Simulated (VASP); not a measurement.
# HfB3N (Cmcm) in VASP: single point with PBE

Aim: the single point of HfB3N with PBE.

Everything below comes from runs of VASP 6.6.1. Logs are shortened: lines on timing, memory, paths and dates and some standing lists are left out, and cuts for length are marked.

### Step 1. The cell of the first run

It takes space group Cmcm (No. 63, orthorhombic). The conventional cell has a = 4.028 Å, b = 8.928 Å, c = 6.038 Å, α = 90.00°, β = 90.00°, γ = 90.00°. Hf (site symmetry 2/m) has 2 N at 2.01 Å and 6 B at 2.45 to 2.67 Å within 2.7 Å. B (site symmetry -1) has 4 B at 1.81 to 2.01 Å and 2 Hf at 2.45 Å and 2 N at 2.45 Å within 2.5 Å. B (site symmetry m2m) has 4 B at 1.81 Å within 2.4 Å. Within 2.8 Å of N (site symmetry 2/m) lie 2 Hf at 2.01 Å and 6 B at 2.45 to 2.72 Å.

The cell was generated, and may not be a known phase.

### Step 2. Single point, PBE

INCAR

```
ALGO = Normal
EDIFF = 1E-6
ENCUT = 600
GGA = PE
GGA_COMPAT = F
ISIF = 2
ISMEAR = 0
LASPH = T
LCHARG = T
LELF = T
LREAL = F
LVHAR = T
LWAVE = F
NBANDS = 35
NELM = 120
PREC = Accurate
SIGMA = 0.2
```

KPOINTS

```
k-points
0
Gamma
  4 4 3
```

POSCAR

```
HfB3N
1.0
    2.0137711489     -4.4640187241      0.0000000000
    2.0137711489      4.4640187241      0.0000000000
    0.0000000000      0.0000000000      6.0381504382
Hf B N
2 6 2
Direct
    0.5000000000      0.5000000000      0.0000000000
    0.5000000000      0.5000000000      0.5000000000
    0.0000000000      0.5000000000      0.0000000000
    0.0000000000      0.5000000000      0.5000000000
    0.5000000000      0.0000000000      0.5000000000
    0.5000000000      0.0000000000      0.0000000000
    0.2538315834      0.7461684166      0.2500000000
    0.7461684166      0.2538315834      0.7500000000
    0.0000000000      0.0000000000      0.0000000000
    0.0000000000      0.0000000000      0.5000000000
```

Potentials or basis: VASP PAW PBE potentials, release 64 (Hf_pv, B, N).

Started as:

```bash
cat potpaw_PBE.64/Hf_pv/POTCAR potpaw_PBE.64/B/POTCAR potpaw_PBE.64/N/POTCAR > POTCAR
mpirun -np 1 vasp_std > vasp.out
```

OUTCAR:

```text
EDIFF = 1E-6
   ENCUT = 600
   GGA = PE
   ISIF = 2
   ISMEAR = 0
   LASPH = T
   LREAL = F
   NELM = 120
   PREC = Accurate

 ion  position               nearest neighbor table
   1  0.500  0.500  0.000-   9 2.01   9 2.01   3 2.45   6 2.45   3 2.45   6 2.45   7 2.67   8 2.67
                             2 3.02   2 3.02
   2  0.500  0.500  0.500-  10 2.01  10 2.01   4 2.45   5 2.45   4 2.45   5 2.45   7 2.67   8 2.67
                             1 3.02   1 3.02
   3  0.000  0.500  0.000-   7 1.81   8 1.81   6 2.01   6 2.01   1 2.45   1 2.45
   4  0.000  0.500  0.500-   7 1.81   8 1.81   5 2.01   5 2.01   2 2.45   2 2.45
   5  0.500  0.000  0.500-   7 1.81   8 1.81   4 2.01   4 2.01   2 2.45   2 2.45
   6  0.500  0.000  0.000-   7 1.81   8 1.81   3 2.01   3 2.01   1 2.45   1 2.45
   7  0.254  0.746  0.250-   3 1.81   4 1.81   5 1.81   6 1.81   1 2.67   2 2.67
   8  0.746  0.254  0.750-   3 1.81   4 1.81   5 1.81   6 1.81   1 2.67   2 2.67
   9  0.000  0.000  0.000-   1 2.01   1 2.01
  10  0.000  0.000  0.500-   2 2.01   2 2.01

  LATTYP: Found a base centered orthorhombic cell.
 ALAT       =     4.0275422978
 B/A-ratio  =     2.2167457938
 C/A-ratio  =     1.4992146554

  Lattice vectors:

 A1 = (   2.0137711489,  -4.4640187241,   0.0000000000)
 A2 = (   2.0137711489,   4.4640187241,   0.0000000000)
 A3 = (   0.0000000000,   0.0000000000,   6.0381504382)

Analysis of symmetry for initial positions (statically):
=====================================================================
 Subroutine PRICEL returns:
 Original cell was already a primitive cell.

 Routine SETGRP: Setting up the symmetry group for a
 base centered orthorhombic supercell.

 Subroutine GETGRP returns: Found  8 space group operations
 (whereof  4 operations were pure point group operations)
 out of a pool of  8 trial point group operations.

The static configuration has the point symmetry C_2h.
 The point group associated with its full space group is D_2h.

Analysis of symmetry for dynamics (positions and initial velocities):
=====================================================================
 Subroutine PRICEL returns:
 Original cell was already a primitive cell.

 Routine SETGRP: Setting up the symmetry group for a
 base centered orthorhombic supercell.

 Subroutine GETGRP returns: Found  8 space group operations
 (whereof  4 operations were pure point group operations)
 out of a pool of  8 trial point group operations.

The dynamic configuration has the point symmetry C_2h.
 The point group associated with its full space group is D_2h.

 Subroutine INISYM returns: Found  8 space group operations
 (whereof  4 operations are pure point group operations),
 and found     1 'primitive' translations

----------------------------------------------------------------------------------------

                                     Primitive cell

  volume of cell :     108.5601

  direct lattice vectors                    reciprocal lattice vectors
     2.013771149 -4.464018724  0.000000000     0.248290378 -0.112006699  0.000000000
     2.013771149  4.464018724  0.000000000     0.248290378  0.112006699  0.000000000
     0.000000000  0.000000000  6.038150438     0.000000000  0.000000000  0.165613628

  length of vectors
     4.897217313  4.897217313  6.038150438     0.272385044  0.272385044  0.165613628

  position of ions in fractional coordinates (direct lattice)
     0.500000000  0.500000000  0.000000000
     0.500000000  0.500000000  0.500000000
     0.000000000  0.500000000  0.000000000
     0.000000000  0.500000000  0.500000000
     0.500000000  0.000000000  0.500000000
     0.500000000  0.000000000  0.000000000
     0.253831583  0.746168417  0.250000000
     0.746168417  0.253831583  0.750000000
     0.000000000  0.000000000  0.000000000
     0.000000000  0.000000000  0.500000000

  ion indices of the primitive-cell ions
   primitive index   ion index
                 1           1
                 2           2
                 3           3
                 4           4
                 5           5
                 6           6
                 7           7
                 8           8
                 9           9
                10          10

----------------------------------------------------------------------------------------

 KPOINTS: k-points

Automatic generation of k-mesh.
 Grid dimensions read from file:
 generate k-points for:    4    4    3

 Generating k-lattice:

  Cartesian coordinates                     Fractional coordinates (reciprocal lattice)
     0.062072595 -0.028001675  0.000000000     0.250000000  0.000000000  0.000000000
     0.062072595  0.028001675  0.000000000     0.000000000  0.250000000  0.000000000
     0.000000000  0.000000000  0.055204543     0.000000000  0.000000000  0.333333333

  Length of vectors
     0.068096261  0.068096261  0.055204543

  Shift w.r.t. Gamma in fractional coordinates (k-lattice)
     0.000000000  0.000000000  0.000000000

 Subroutine IBZKPT returns following result:
 ===========================================

 Found     14 irreducible k-points:

 Following reciprocal coordinates:
            Coordinates               Weight
  0.000000  0.000000  0.000000      1.000000
  0.250000  0.000000  0.000000      4.000000
  0.500000  0.000000  0.000000      2.000000
  0.250000  0.250000  0.000000      2.000000
  0.500000  0.250000  0.000000      4.000000
 -0.250000  0.250000  0.000000      2.000000
  0.500000  0.500000  0.000000      1.000000
  0.000000  0.000000  0.333333      2.000000
  0.250000  0.000000  0.333333      8.000000
  0.500000  0.000000  0.333333      4.000000
  0.250000  0.250000  0.333333      4.000000
  0.500000  0.250000  0.333333      8.000000
 -0.250000  0.250000  0.333333      4.000000
  0.500000  0.500000  0.333333      2.000000
   k-points           NKPTS =     14   k-points in BZ     NKDIM =     14   number of bands    NBANDS=     35
   number of dos      NEDOS =    301   number of ions     NIONS =     10
   total plane-waves  NPLWV =  76800
   dimension x,y,z NGX =    40 NGY =   40 NGZ =   48
   dimension x,y,z NGXF=    80 NGYF=   80 NGZF=   96
   ions per type =               2   6   2
   NGX,Y,Z   is equivalent  to a cutoff of  13.58, 13.58, 13.22 a.u.
   NGXF,Y,Z  is equivalent  to a cutoff of  27.16, 27.16, 26.43 a.u.
 SYSTEM =  unknown system
   PREC   = accura    normal or accurate (medium, high low for compatibility)
   ISTART =      0    job   : 0-new  1-cont  2-samecut
   ICHARG =      2    charge: 1-file 2-atom 10-const
   ISPIN  =      1    spin polarized calculation?
   LNONCOLLINEAR =      F non collinear calculations
   LSORBIT =      F    spin-orbit coupling
   LASPH  =      T    aspherical Exc in radial PAW
   ENCUT  =  600.0 eV  44.10 Ry    6.64 a.u.   9.78  9.78 12.06*2*pi/ulx,y,z
   NELM   =    120;   NELMIN=  2; NELMDL= -5     # of ELM steps
   EDIFF  = 0.1E-05   stopping-criterion for ELM
   LREAL  =      F    real-space projection
   EDIFFG = 0.1E-04   stopping-criterion for IOM
   NSW    =      0    number of steps for IOM
   IBRION =     -1    ionic relax: 0-MD 1-quasi-New 2-CG
   NFREE  =      0    steps in history (QN), initial steepest desc. (CG)
   ISIF   =      2    stress and relaxation
   ISYM   =      2    0-nonsym 1-usesym 2-fastsym
   POTIM  = 0.5000    time-step for ionic-motion
   TEBEG  =    0.0;   TEEND  =   0.0 temperature during run
   PSTRESS=    0.0 pullay stress
   NELECT =      48.0000    total number of electrons
   NUPDOWN=      -1.0000    fix difference up-down
   EMIN   =  10.00;   EMAX   =-10.00  energy-range for DOS
   EFERMI =   0.00;   METHOD = LEGACY
   ISMEAR =     0;   SIGMA  =   0.20  broadening in eV -4-tet -1-fermi 0-gaus
   EFERMI_NEDOS =   21; number of points for ismear=-14 and -15
   IALGO  =     38    algorithm
   IMIX   =      4    mixing-type and parameters
     AMIX     =   0.40;   BMIX     =  1.00
     AMIX_MAG =   1.60;   BMIX_MAG =  1.00
  volume/ion in A,a.u.               =      10.86        73.26
  Fermi-wavevector in a.u.,A,eV,Ry     =   1.247188  2.356843 21.163559  1.555478
  Thomas-Fermi vector in A             =   2.381331
   LORBIT       =      0    0 simple, 1 ext, 2 COOP (PROOUT), +10 PAW based schemes
   GGA     = PE    functional components
   LHFCALC =     F    Hartree Fock is set to
   AEXX    =    0.0000 exact exchange contribution
   IVDW    =     0    specifies the selected vdW correction
   LEPSILON=     F    determine dielectric tensor
   LRPA    =     F    only Hartree local field effects (RPA)
 non-spin polarized calculation
 Gauss-broadening in eV      SIGMA  =   0.20
  energy-cutoff  :      600.00
  volume of cell :      108.56
 maximum number of plane-waves:      3642
   NGX = 19   NGY = 19   NGZ = 25

 number of electron      48.0000001 magnetization

 Free energy of the ion-electron system (eV)
  ---------------------------------------------------
  ext. energy  EPLUGINS =         0.00000000
  ---------------------------------------------------
  free energy    TOTEN  =       -69.34973818 eV

  energy without entropy =      -69.27099955  energy(sigma->0) =      -69.31036887

 E-fermi :   4.7549     XC(G=0): -11.3030

 val. band max:        4.7434439563   @ k =   0.2500   0.0000   0.3333
 cond. band min:       4.8238572876   @ k =   0.5000   0.2500   0.3333
 fundamental gap:      0.0804133313
 Fermi energy:         4.7548881937

 k-point     1 :       0.0000    0.0000    0.0000
  band No.  band energies     occupation
      1     -25.6311      2.00000
      2     -25.3370      2.00000
      3     -25.2697      2.00000
      4     -25.1307      2.00000
      5     -25.0576      2.00000
      6     -24.9456      2.00000
[... 27 lines left out ...]
     34       9.5250      0.00000
     35       9.5297      0.00000
[... 463 lines left out ...]
      5     -25.1127      2.00000
      6     -25.0759      2.00000
[... 27 lines left out ...]
     34       9.3752      0.00000
     35       9.6404      0.00000

------------------------ aborting loop because EDIFF is reached ----------------------------------------

  FORCE on cell =-STRESS in cart. coord.  units (eV):
  Direction    XX          YY          ZZ          XY          YZ          ZX
  --------------------------------------------------------------------------------------
  -------------------------------------------------------------------------------------
  Total       -0.0332504      0.5368576     -0.1564289      0.0000000     -0.0000000      0.0000000
  in kB       -0.4907246      7.9231818     -2.3086473      0.0000000     -0.0000000      0.0000000
  external PRESSURE =       1.7079366 kB  Pullay stress =       0.0000000 kB

 VOLUME and BASIS-vectors are now :
 -----------------------------------------------------------------------------
  energy-cutoff  :      600.00
  volume of cell :      108.56
      direct lattice vectors                 reciprocal lattice vectors
     2.013771149 -4.464018724  0.000000000     0.248290378 -0.112006699  0.000000000
     2.013771149  4.464018724  0.000000000     0.248290378  0.112006699  0.000000000
     0.000000000  0.000000000  6.038150438     0.000000000  0.000000000  0.165613628

 POSITION                                       TOTAL-FORCE (eV/Angst)
 -----------------------------------------------------------------------------------
      2.01377      0.00000      0.00000        -0.000000      0.000000      0.000000
      2.01377      0.00000      3.01908         0.000000      0.000000      0.000000
      1.00689      2.23201      0.00000         0.000000      0.000000      0.000000
      1.00689      2.23201      3.01908         0.000000      0.000000      0.000000
      1.00689     -2.23201      3.01908         0.000000      0.000000      0.000000
      1.00689     -2.23201      0.00000         0.000000      0.000000      0.000000
      2.01377      2.19780      1.50954         0.000000      0.023313      0.000000
      2.01377     -2.19780      4.52861         0.000000     -0.023313     -0.000000
      0.00000      0.00000      0.00000        -0.000000      0.000000      0.000000
      0.00000      0.00000      3.01908         0.000000      0.000000      0.000000
 -----------------------------------------------------------------------------------
    total drift:                                0.000000      0.000000     -0.000000

  FREE ENERGIE OF THE ION-ELECTRON SYSTEM (eV)
  ---------------------------------------------------
  free  energy   TOTEN  =       -69.3497381843 eV

  energy  without entropy=      -69.2709995460  energy(sigma->0) =      -69.31036887
```

Run time: 85 s. Hardware: 1 thread of Intel Xeon 8481C, shared host; peak memory 0.29 GiB.

What came out:

| Item | Value |
| --- | --- |
| Free energy | -69.3497 eV |
| Pressure | 0.2 GPa |
| Largest force | 0.023 eV/Å |
| Band gap on the k mesh | zero (bands 24 and 25 overlap by 0.59 eV) |

Forces on the atoms (eV/Å):
```
Hf   0.000  0.000  0.000
Hf   0.000  0.000  0.000
B    0.000  0.000  0.000
B    0.000  0.000  0.000
B    0.000  0.000  0.000
B    0.000  0.000  0.000
B    0.000  0.023  0.000
B    0.000 -0.023  0.000
N    0.000  0.000  0.000
N    0.000  0.000  0.000
```

Stress tensor (GPa, compression positive):
```
-0.05  0.00  0.00
 0.00  0.79  0.00
 0.00  0.00 -0.23
```

Levels at points of the mesh, in eV from the Fermi level:
```
           k point  band 20  band 21  band 22  band 23  band 24  band 25  band 26  band 27  band 28  band 29
(0.00, 0.00, 0.00)    -1.67    -1.54    -1.30    -0.87    -0.74     0.64     0.87     1.43     1.79     3.66
(0.50, 0.00, 0.00)    -1.66    -1.52    -1.44     0.18     0.27     0.54     0.97     1.44     2.24     2.63
(0.50, 0.50, 0.00)    -1.28    -1.19    -0.89    -0.85    -0.36    -0.25    -0.07    -0.05     1.26     1.43
```

Caveat: the k points lie up to 0.43 Å⁻¹ apart, too coarse for converged energies and pressures of a metal; spin-orbit coupling is left out, which moves the levels of the heavy elements.

The gap in the log of VASP goes by the Fermi energy; the results here count the filled bands.